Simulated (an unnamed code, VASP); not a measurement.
# One calculation of SrTiO3, two programs

The input INCAR:

```
PREC = Accurate ; ENCUT = 520
EDIFF = 1E-7 ; ISMEAR = 0
SIGMA = 0.05 ; LREAL = F
LASPH = T ; NELM = 80
ALGO = Normal ; ISIF = 2
LWAVE = F ; LCHARG = F
GGA = PE ; NBANDS = 28
```

The input KPOINTS:

```
Automatic mesh
0
Gamma
  8 8 8
```

Contents of POSCAR:

```
SrTiO3
1.0
    3.9364094381      0.0000000000      0.0000000000
    0.0000000000      3.9364094381      0.0000000000
    0.0000000000      0.0000000000      3.9364094381
Sr Ti O
1 1 3
Direct
   -0.0465951209      0.0000000000      0.0000000000
    0.5649843426      0.5000000000      0.5000000000
    0.0105734826      0.5000000000      0.5000000000
    0.5250920000      0.0000000000      0.5000000000
    0.5250920000      0.5000000000      0.0000000000
```

Input for the unnamed code:

```yaml
crystal:
  lattice:
    - [3.9364094381, 0.0, 0.0]
    - [0.0, 3.9364094381, 0.0]
    - [0.0, 0.0, 3.9364094381]
  atoms:
    - { symbol: Sr, position: [-0.0465951209, 0.0, 0.0] }
    - { symbol: Ti, position: [0.5649843426, 0.5, 0.5] }
    - { symbol: O, position: [0.0105734826, 0.5, 0.5] }
    - { symbol: O, position: [0.525092, 0.0, 0.5] }
    - { symbol: O, position: [0.525092, 0.5, 0.0] }
basis:
  ecutwfc: 520.0
kpoints:
  mp_grid: { grid: [8, 8, 8] }
hamiltonian:
  xc: pbe
  pseudopotentials: { kind: paw, paw: { folder: soft_1 } }
scf:
  occupations: { method: gaussian, width: 0.05 }
output:
  forces: true
  stress: true
  eigenvalues: true
```

Change from the starting cell: mode 1 frozen in at -0.038 Å and mode 7 at -0.230 Å (largest displacements).

Alike in both runs: task single point; functional PBE; k mesh 8 × 8 × 8; occupations gaussian, width 0.05 eV; no spin polarisation.

|  | VASP | unnamed code |
| --- | --- | --- |
| version | VASP 6.6.1 | unnamed code |
| potentials or method | VASP PAW PBE potentials, release 64 (Sr_sv, Ti_sv, O) | scalar-relativistic, plane waves, PAW |
| plane-wave cutoff (eV) | 520 | 520 |
| valence electrons in the cell | 40 | 40 |

|  | VASP | unnamed code | unnamed code less VASP |
| --- | --- | --- | --- |
| gap on the k mesh at the Fermi level (eV) | 1.91 | 1.95 | +0.037 |
| least direct gap on the mesh (eV) | 2.44 | 2.46 | +0.021 |
| pressure (GPa) | 6.4 | 5.8 | -0.67 |
| traceless stress, the component that is largest in VASP (GPa) | 3.97 | 3.84 | -0.131 |
| rms of the force components (eV/Å) | 0.781 | 0.738 | -0.0434 |

Atom by atom the forces differ by 0.046 eV/Å (rms over components). The functional is the same, so the differences come from potentials, cutoffs and numerics.

Run times:

|  | unnamed code | VASP |
| --- | --- | --- |
| wall time | 15 s | not given |
| run on | 2 threads | 1 core |
| processor | Arm Neoverse N1 | Intel Xeon 6975P-C (Granite Rapids) |
| launch command | `dft run input.yaml --threads 2 --pin off --max-ram 4096MiB --backend cpu --events-out ev --progress --plain --runs-dir out` | `mpirun -np 1 vasp_std > vasp.out` |

Each run was timed once on a shared host, so it is rough. A run may also have computed things that aren't shown. The unnamed code was a development build. These times show the scale of the cost.
